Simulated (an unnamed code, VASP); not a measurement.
# Two plane-wave programs on Rb

INCAR

```
SYSTEM = Rb
  PREC = Accurate
  ENCUT = 520
  EDIFF = 1E-6
  ISMEAR = -1
  SIGMA = 0.1
  LREAL = .FALSE.
  LASPH = .TRUE.
  NELM = 100
  ALGO = Normal
  ISIF = 2
  LWAVE = .FALSE.
  LCHARG = .FALSE.
  GGA = RE
  NBANDS = 16
```

File KPOINTS:

```
regular mesh
0
G
  6 6 6
  0 0 0
```

The input POSCAR:

```
Rb
1.0
    0.0000000000      5.3167393314      5.3167393314
    5.3167393314      0.0000000000      5.3167393314
    5.3167393314      5.3167393314      0.0000000000
Rb
2
Direct
    0.1250000000      0.1250000000      0.1250000000
    0.8750000000      0.8750000000      0.8750000000
```

Input for the unnamed code:

```yaml
crystal:
  lattice:
    - [0.0, 5.3167393314, 5.3167393314]
    - [5.3167393314, 0.0, 5.3167393314]
    - [5.3167393314, 5.3167393314, 0.0]
  atoms:
    - { symbol: Rb, position: [0.125, 0.125, 0.125] }
    - { symbol: Rb, position: [0.875, 0.875, 0.875] }
hamiltonian:
  xc: revpbe
  pseudopotentials:
    kind: paw
    paw:
      Rb: "pseudopotentials/Rb.paw"
basis:
  ecutwfc: 420
  fft_grid_basis: typed
kpoints:
  mp_grid: { grid: [6, 6, 6], shift: [0, 0, 0] }
magnetization:
  spin_polarized: false
scf:
  occupations: { method: fermi_dirac, width: 0.1 }
  lower_state_search: "off"
output:
  stress: true
  write_density: true
  write_potential: true
  elf: true
  volumetric_format: npy
```

Alike in both runs: task single point; functional revPBE; k mesh 6 × 6 × 6; occupations fermi-dirac, width 0.1 eV; no spin polarisation.

|  | VASP | unnamed code |
| --- | --- | --- |
| version | VASP 6.6.1 | unnamed code |
| potentials or method | VASP PAW PBE potentials, release 64 (Rb_sv) | plane waves (420 eV) with PAW, scalar-relativistic |
| plane-wave cutoff (eV) | 520 | 420 |
| valence electrons in the cell | 18 | 18 |

```csv
,VASP,unnamed code,unnamed code less VASP
pressure (GPa),0.0,0.0,0.00
```

VASP's potentials were made for PBE, not for revPBE. With one functional, cell and mesh, what is left measures potentials, basis and numerics.
